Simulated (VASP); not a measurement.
A run of VASP 6.6.1 is set up as follows.

The input INCAR:

```
PREC = Accurate ; ENCUT = 500
EDIFF = 1E-7 ; ISMEAR = -1
SIGMA = 0.05 ; LREAL = False
LASPH = True ; NELM = 120
ALGO = Normal ; ISIF = 3
LWAVE = False ; LCHARG = False
GGA = PS ; IBRION = 2
NSW = 60 ; EDIFFG = -0.01
GGA_COMPAT = False ; NELMIN = 4
```

File KPOINTS:

```
Automatic mesh
0
Gamma
  7 7 7
```

POSCAR

```
TlCl
1.0
    3.8340000000      0.0000000000      0.0000000000
    0.0000000000      3.8340000000      0.0000000000
    0.0000000000      0.0000000000      3.8340000000
Tl Cl
1 1
Direct
    0.0000000000      0.0000000000      0.0000000000
    0.5000000000      0.5000000000      0.5000000000
```

Potentials or basis: VASP PAW PBE potentials, release 64 (Tl_d, Cl).

Run with:

```sh
$ cat potpaw_PBE.64/Tl_d/POTCAR potpaw_PBE.64/Cl/POTCAR > POTCAR
$ mpirun -np 1 vasp_std > vasp.out
```

Problem. Estimate the band gap on the k mesh.

Solution. 2.35 eV, direct.

Problem. What does it give for the space group after relaxing (to 0.05 Å)?

Solution. Pm-3m (No. 221).

Step by step:
```tsv
step	energy change (eV)	largest force (eV/Å)	pressure (GPa)	volume (Å³)
1	0.0000	0.0000	-1.42	56.36
2	-0.0123	0.0000	-0.51	54.35
3	-0.0138	0.0000	-0.01	53.43
```

Caveat: the PAW data sets were made with another functional, which shifts forces and pressure a little; spin-orbit coupling is left out, which moves the levels of the heavy elements. A k mesh can miss the band edges.

Time and hardware: the PBEsol cell relaxation behind this (2 atoms in its input) took 15 s of wall time on one MPI rank of Intel Xeon 6975P-C (Granite Rapids). The host was shared with other jobs, which can slow a run.
